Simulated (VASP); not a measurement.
**Hf: single point with r2SCAN+rVV10**

The system is Hf.

```
Hf
1.0
     3.18556    0.00000    0.00000
    -1.59278    2.75878    0.00000
     0.00000    0.00000    5.02524
Hf
2
Direct
  0.33333 0.66667 0.25000
  0.66667 0.33333 0.75000
```

```yaml
Program: VASP 6.6.1
Task: single point
Functional: r2SCAN
Dispersion: rVV10
Potentials_or_basis: VASP PAW PBE potentials, release 64 (Hf_pv)
Cutoff: 550 eV
k_mesh: 15 × 15 × 8
Occupations: gaussian, width 0.1 eV
Spin: no spin polarisation
Dipole_correction: no
Further_INCAR_settings: ALGO = Normal; EDIFF = 1e-06; NBANDS = 17
```

The pressure is -0.1 GPa and the band gap on the k mesh is zero (bands 10 and 11 overlap by 1.77 eV).

Stress tensor (GPa, compression positive):
```
-0.01  0.00  0.00
 0.00 -0.01  0.00
 0.00  0.00 -0.12
```

Levels at points of the mesh, in eV from the Fermi level:
| k point | band 7 | band 8 | band 9 | band 10 | band 11 | band 12 | band 13 | band 14 |
| --- | --- | --- | --- | --- | --- | --- | --- | --- |
| (0.00, 0.00, 0.00) | -7.82 | -3.90 | 0.45 | 1.32 | 1.32 | 1.66 | 2.22 | 2.22 |
| (0.00, 0.00, 0.50) | -5.73 | -5.73 | 0.15 | 0.15 | 1.21 | 1.21 | 1.21 | 1.21 |

Run time: 5.2 min on 1 thread of Intel(R) Xeon(R) Platinum 8259CL CPU @ 2.50GHz (Skylake/Cascade Lake), on a shared host, peak memory 0.33 GiB.

Caveat: the PAW data sets were made with another functional, which shifts forces and pressure a little; spin-orbit coupling is left out, which moves the levels of the heavy elements.
